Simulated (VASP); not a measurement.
# TlBr (Pm-3m) in VASP: settings compared

The runs below take TlBr through single point, relaxation of cell and atoms, with revPBE+D4, RPBE, revPBE+D3(BJ).

All numbers are computed with VASP 6.6.1; they aren't measurements. Logs are shortened: lines on timing, memory, paths and dates and some standing lists are left out, and cuts for length are marked.

### 1 The cell of the first run

The structure is cubic, space group Pm-3m (No. 221). The conventional cell has a = 4.139 Å, b = 4.139 Å, c = 4.139 Å, α = 90.00°, β = 90.00°, γ = 90.00°. Tl (site symmetry m-3m) has 8 Br at 3.58 Å and 6 Tl at 4.14 Å within 4.7 Å. Br (site symmetry m-3m) has 8 Tl at 3.58 Å and 6 Br at 4.14 Å within 4.7 Å.

### 2 Single point, revPBE+D4

File INCAR:

```
PREC     = Accurate       # precision mode
ENCUT    = 500            # plane-wave cutoff, eV
EDIFF    = 1E-6           # SCF threshold, eV
ISMEAR   = -1             # smearing method
SIGMA    = 0.05           # smearing width, eV
LREAL    = False          # projectors in reciprocal space
LASPH    = True           # aspherical terms in the spheres
NELM     = 120            # most SCF steps
ALGO     = Normal         # electronic algorithm
ISIF     = 2              # what is computed and relaxed
LWAVE    = False          # write WAVECAR
LCHARG   = False          # write CHGCAR
GGA      = RE             # functional
IVDW     = 13             # dispersion correction
NBANDS   = 17             # bands
GGA_COMPAT= False
```

File KPOINTS:

```
Automatic mesh
0
Gamma
  7 7 7
```

File POSCAR:

```
TlBr
1.0
    4.1393509532      0.0000000000      0.0000000000
    0.0000000000      4.1393509532      0.0000000000
    0.0000000000      0.0000000000      4.1393509532
Tl Br
1 1
Direct
    0.0000000000      0.0000000000      0.0000000000
    0.5000000000      0.5000000000      0.5000000000
```

Potentials or basis: VASP PAW PBE potentials, release 64 (Tl_d, Br).

The run is started by

```bash
cat potpaw_PBE.64/Tl_d/POTCAR potpaw_PBE.64/Br/POTCAR > POTCAR
mpirun -np 1 vasp_std > vasp.out
```

OUTCAR:

```text
PREC = Accurate
   ENCUT = 500
   EDIFF = 1E-6
   ISMEAR = -1
   LREAL = False
   LASPH = True
   NELM = 120
   ISIF = 2
   GGA = RE
   IVDW = 13

 ion  position               nearest neighbor table
   1  0.000  0.000  0.000-
   2  0.500  0.500  0.500-

  LATTYP: Found a simple cubic cell.
 ALAT       =     4.1393509532

  Lattice vectors:

 A1 = (   4.1393509532,   0.0000000000,   0.0000000000)
 A2 = (   0.0000000000,   4.1393509532,   0.0000000000)
 A3 = (   0.0000000000,   0.0000000000,   4.1393509532)

Analysis of symmetry for initial positions (statically):
=====================================================================
 Subroutine PRICEL returns:
 Original cell was already a primitive cell.

 Routine SETGRP: Setting up the symmetry group for a
 simple cubic supercell.

 Subroutine GETGRP returns: Found 48 space group operations
 (whereof 48 operations were pure point group operations)
 out of a pool of 48 trial point group operations.

The static configuration has the point symmetry O_h .

Analysis of symmetry for dynamics (positions and initial velocities):
=====================================================================
 Subroutine PRICEL returns:
 Original cell was already a primitive cell.

 Routine SETGRP: Setting up the symmetry group for a
 simple cubic supercell.

 Subroutine GETGRP returns: Found 48 space group operations
 (whereof 48 operations were pure point group operations)
 out of a pool of 48 trial point group operations.

The dynamic configuration has the point symmetry O_h .

 Subroutine INISYM returns: Found 48 space group operations
 (whereof 48 operations are pure point group operations),
 and found     1 'primitive' translations

----------------------------------------------------------------------------------------

                                     Primitive cell

  volume of cell :      70.9246

  direct lattice vectors                    reciprocal lattice vectors
     4.139350953  0.000000000  0.000000000     0.241583768  0.000000000  0.000000000
     0.000000000  4.139350953  0.000000000     0.000000000  0.241583768  0.000000000
     0.000000000  0.000000000  4.139350953     0.000000000  0.000000000  0.241583768

  length of vectors
     4.139350953  4.139350953  4.139350953     0.241583768  0.241583768  0.241583768

  position of ions in fractional coordinates (direct lattice)
     0.000000000  0.000000000  0.000000000
     0.500000000  0.500000000  0.500000000

[... 63 lines left out ...]
   ISTART =      0    job   : 0-new  1-cont  2-samecut
   ICHARG =      2    charge: 1-file 2-atom 10-const
   ISPIN  =      1    spin polarized calculation?
   LNONCOLLINEAR =      F non collinear calculations
   LSORBIT =      F    spin-orbit coupling
   LASPH  =      T    aspherical Exc in radial PAW
   ENCUT  =  500.0 eV  36.75 Ry    6.06 a.u.   7.55  7.55  7.55*2*pi/ulx,y,z
   NELM   =    120;   NELMIN=  2; NELMDL= -5     # of ELM steps
   EDIFF  = 0.1E-05   stopping-criterion for ELM
   LREAL  =      F    real-space projection
[... 7 lines left out ...]
   TEBEG  =    0.0;   TEEND  =   0.0 temperature during run
   PSTRESS=    0.0 pullay stress
   NELECT =      20.0000    total number of electrons
   NUPDOWN=      -1.0000    fix difference up-down
   EMIN   =  10.00;   EMAX   =-10.00  energy-range for DOS
   EFERMI =   0.00;   METHOD = LEGACY
   ISMEAR =    -1;   SIGMA  =   0.05  broadening in eV -4-tet -1-fermi 0-gaus
   EFERMI_NEDOS =   21; number of points for ismear=-14 and -15
   IALGO  =     38    algorithm
   IMIX   =      4    mixing-type and parameters
     AMIX     =   0.40;   BMIX     =  1.00
     AMIX_MAG =   1.60;   BMIX_MAG =  1.00
  volume/ion in A,a.u.               =      35.46       239.31
  Fermi-wavevector in a.u.,A,eV,Ry     =   1.073543  2.028701 15.680626  1.152494
  Thomas-Fermi vector in A             =   2.209345
   LORBIT       =      0    0 simple, 1 ext, 2 COOP (PROOUT), +10 PAW based schemes
   GGA     = RE    functional components
   LHFCALC =     F    Hartree Fock is set to
   AEXX    =    0.0000 exact exchange contribution
   IVDW    =    13    specifies the selected vdW correction
   LEPSILON=     F    determine dielectric tensor
   LRPA    =     F    only Hartree local field effects (RPA)
 non-spin polarized calculation
  energy-cutoff  :      500.00
  volume of cell :       70.92
 maximum number of plane-waves:      1818
 NGX is ok and might be reduce to    30
   NGX = 15   NGY = 15   NGZ = 15

 number of electron      19.9999997 magnetization

 Free energy of the ion-electron system (eV)
  ---------------------------------------------------
  ext. energy  EPLUGINS =         0.00000000
  ---------------------------------------------------
  free energy    TOTEN  =        -5.05699867 eV

  energy without entropy =       -5.05699867  energy(sigma->0) =       -5.05699867

 E-fermi :   2.2762     XC(G=0):  -8.2337

 val. band max:        1.2131077700   @ k =   0.4286   0.0000   0.0000
 cond. band min:       3.7754086796   @ k =   0.4286   0.0000   0.0000
 fundamental gap:      2.5623009096
 Fermi energy:         2.2761550400

 k-point     1 :       0.0000    0.0000    0.0000
  band No.  band energies     occupation
      1     -11.7585      2.00000
      2      -8.6598      2.00000
      3      -8.6598      2.00000
      4      -8.5361      2.00000
      5      -8.5361      2.00000
      6      -8.5361      2.00000
[... 377 lines left out ...]
      4      -8.6006      2.00000
      5      -8.5139      2.00000
      6      -8.5139      2.00000
[... 9 lines left out ...]
     16      13.2734      0.00000
     17      16.9420      0.00000

------------------------ aborting loop because EDIFF is reached ----------------------------------------

  DFT-D4 for vdW energy calculation

  Edisp (eV):   -1.22574

  FORCE on cell =-STRESS in cart. coord.  units (eV):
  Direction    XX          YY          ZZ          XY          YZ          ZX
  --------------------------------------------------------------------------------------
  -------------------------------------------------------------------------------------
  Total      -0.01395    -0.01395    -0.01395     0.00000     0.00000     0.00000
  in kB      -0.31520    -0.31520    -0.31520     0.00000     0.00000     0.00000
  external pressure =       -0.32 kB  Pullay stress =        0.00 kB

 VOLUME and BASIS-vectors are now :
 -----------------------------------------------------------------------------
  energy-cutoff  :      500.00
  volume of cell :       70.92
      direct lattice vectors                 reciprocal lattice vectors
     4.139350953  0.000000000  0.000000000     0.241583768  0.000000000  0.000000000
     0.000000000  4.139350953  0.000000000     0.000000000  0.241583768  0.000000000
     0.000000000  0.000000000  4.139350953     0.000000000  0.000000000  0.241583768

 POSITION                                       TOTAL-FORCE (eV/Angst)
 -----------------------------------------------------------------------------------
      0.00000      0.00000      0.00000         0.000000      0.000000      0.000000
      2.06968      2.06968      2.06968         0.000000      0.000000      0.000000
 -----------------------------------------------------------------------------------
    total drift:                                0.000000     -0.000000     -0.000000

  FREE ENERGIE OF THE ION-ELECTRON SYSTEM (eV)
  ---------------------------------------------------
  free  energy   TOTEN  =        -6.2827364846 eV

  energy  without entropy=       -6.2827364845  energy(sigma->0) =       -6.28273648
```

stdout:

```text
POSCAR found type information on POSCAR TlBr
 POSCAR found :  2 types and       2 ions
 scaLAPACK will be used
 -----------------------------------------------------------------------------
|                                                                             |
|                                                                             |
|     You enforced a specific xc type in the INCAR file but a different       |
|     I HOPE YOU KNOW WHAT YOU ARE DOING!                                     |
|                                                                             |
 -----------------------------------------------------------------------------

 LDA part: xc-table for (Slater+PW92), standard interpolation
 POSCAR, INCAR and KPOINTS ok, starting setup
 FFT: planning ... GRIDC
 FFT: planning ... GRID_SOFT
 FFT: planning ... GRID
 WAVECAR not read
 entering main loop
```

Wall time 28 s (1 thread of Intel Xeon 8259CL, shared host); peak memory 0.18 GiB.

Results:

| Property | Result |
| --- | --- |
| Free energy | -6.2827 eV |
| Pressure | 0.0 GPa |
| Band gap on the k mesh | 2.56 eV |
| Dispersion energy per atom | -0.613 eV |

Caveat: the PAW data sets were made with another functional, which shifts forces and pressure a little; spin-orbit coupling is left out, which moves the levels of the heavy elements; an odd mesh through Γ misses points on the zone boundary, where band edges can lie. Expect the measured gap to be larger: semilocal functionals such as revPBE lack the derivative discontinuity.

### 3 Single point, RPBE

This run uses another cell than the first one, of 36.99 Å³/atom.

File INCAR:

```
PREC     = Accurate       # precision mode
ENCUT    = 500            # plane-wave cutoff, eV
EDIFF    = 1E-6           # SCF threshold, eV
ISMEAR   = -1             # smearing method
SIGMA    = 0.05           # smearing width, eV
LREAL    = F              # projectors in reciprocal space
LASPH    = T              # aspherical terms in the spheres
NELM     = 120            # most SCF steps
ALGO     = Normal         # electronic algorithm
ISIF     = 2              # what is computed and relaxed
LWAVE    = F              # write WAVECAR
LCHARG   = F              # write CHGCAR
GGA      = RP             # functional
NBANDS   = 17             # bands
GGA_COMPAT= F
```

File KPOINTS:

```
regular mesh
0
Gamma
  7 7 7
```

File POSCAR:

```
TlBr
1.0
    4.1977985584      0.0000000000      0.0000000000
    0.0000000000      4.1977985584      0.0000000000
    0.0000000000      0.0000000000      4.1977985584
Tl Br
1 1
Direct
    0.0000000000      0.0000000000      0.0000000000
    0.5000000000      0.5000000000      0.5000000000
```

Potentials or basis: VASP PAW PBE potentials, release 64 (Tl_d, Br).

The run is started by

```bash
cat potpaw_PBE.64/Tl_d/POTCAR potpaw_PBE.64/Br/POTCAR > POTCAR
mpirun -np 1 vasp_std > vasp.out
```

OUTCAR:

```text
PREC = Accurate
   ENCUT = 500
   EDIFF = 1E-6
   ISMEAR = -1
   LREAL = F
   LASPH = T
   NELM = 120
   ISIF = 2
   GGA = RP

 ion  position               nearest neighbor table
   1  0.000  0.000  0.000-
   2  0.500  0.500  0.500-

  LATTYP: Found a simple cubic cell.
 ALAT       =     4.1977985584

  Lattice vectors:

[... 565 lines left out ...]
      4      -8.9243      2.00000
      5      -8.8538      2.00000
      6      -8.8538      2.00000
[... 9 lines left out ...]
     16      12.8059      0.00000
     17      16.3444      0.00000

------------------------ aborting loop because EDIFF is reached ----------------------------------------

  FORCE on cell =-STRESS in cart. coord.  units (eV):
  Direction    XX          YY          ZZ          XY          YZ          ZX
  --------------------------------------------------------------------------------------
  -------------------------------------------------------------------------------------
  Total        0.0089985      0.0089985      0.0089985      0.0000000     -0.0000000      0.0000000
  in kB        0.1949017      0.1949017      0.1949017      0.0000000     -0.0000000      0.0000000
  external PRESSURE =       0.1949017 kB  Pullay stress =       0.0000000 kB

 VOLUME and BASIS-vectors are now :
 -----------------------------------------------------------------------------
  energy-cutoff  :      500.00
  volume of cell :       73.97
      direct lattice vectors                 reciprocal lattice vectors
     4.197798558  0.000000000  0.000000000     0.238220102  0.000000000  0.000000000
     0.000000000  4.197798558  0.000000000     0.000000000  0.238220102  0.000000000
     0.000000000  0.000000000  4.197798558     0.000000000  0.000000000  0.238220102

 POSITION                                       TOTAL-FORCE (eV/Angst)
 -----------------------------------------------------------------------------------
      0.00000      0.00000      0.00000         0.000000      0.000000      0.000000
      2.09890      2.09890      2.09890         0.000000      0.000000      0.000000
 -----------------------------------------------------------------------------------
    total drift:                                0.000000      0.000000     -0.000000

  FREE ENERGIE OF THE ION-ELECTRON SYSTEM (eV)
  ---------------------------------------------------
  free  energy   TOTEN  =        -5.0328062199 eV

  energy  without entropy=       -5.0328062198  energy(sigma->0) =       -5.03280622
```

It took 29 s on 1 thread of Intel Xeon 8259CL, shared host; peak memory 0.18 GiB.

Results:

* Free energy: -5.0328 eV
* Pressure: 0.0 GPa
* Band gap on the k mesh: 2.65 eV

Levels at points of the mesh, in eV from the valence-band top:
```csv
k point,band 8,band 9,band 10,band 11,band 12,band 13
"(0.00, 0.00, 0.00)",-0.59,-0.59,-0.59,6.84,6.84,6.84
```

Caveat: the PAW data sets were made with another functional, which shifts forces and pressure a little; spin-orbit coupling is left out, which moves the levels of the heavy elements; an odd mesh through Γ misses points on the zone boundary, where band edges can lie.

[end of part 1 of 2]
